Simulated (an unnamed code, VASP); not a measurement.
## Two plane-wave programs on CdSe

```
Cd Se
1.0
     4.51342    0.00000    0.00000
    -2.25671    3.90874    0.00000
     0.00000    0.00000    7.19058
Cd Se
2 2
Direct
  0.66667 0.33333 0.00000
  0.33333 0.66667 0.50000
  0.66667 0.33333 0.37500
  0.33333 0.66667 0.87500
```

Change from the starting cell: strain +0.050 along x and y, +0.025 along z, atoms carried along.

Alike in both runs: task single point; functional r2SCAN; k mesh 6 × 6 × 4; occupations gaussian, width 0.05 eV; no spin polarisation.

```csv
,VASP,unnamed code
version,VASP 6.6.1,unnamed code
potentials or method,"VASP PAW PBE potentials, release 64 (Cd, Se)","scalar-relativistic, plane waves, PAW"
plane-wave cutoff (eV),520,500
valence electrons in the cell,36,72
```

```csv
,VASP,unnamed code,unnamed code less VASP
gap on the k mesh at the Fermi level (eV),0.88,0.89,+0.013
least direct gap on the mesh (eV),0.88,0.89,+0.013
pressure (GPa),-3.7,-3.8,-0.16
"traceless stress, the component that is largest in VASP (GPa)",1.02,1.00,-0.022
rms of the force components (eV/Å),0.072,0.070,-0.0023
```

VASP's potentials were made for PBE, not for r2SCAN. Atom by atom the forces differ by 0.002 eV/Å (rms over components). With one functional, cell and mesh, what is left measures potentials, basis and numerics. VASP's potentials hold 36 valence electrons a cell and the unnamed code's 72, so a difference there can come from the potentials and not from the codes.

Cost of the runs:

- unnamed code: 23 s of wall time on 1 thread of an Arm Neoverse V2, started by `dft run input.yaml --threads 1 --pin off --max-ram 2560MiB --backend cpu --events-out ev --progress --plain --runs-dir out`.

Each run was timed once on a host shared with other jobs, which can slow it. A time includes anything else that the run computed. The unnamed code was a development build. These times show the scale of the cost.
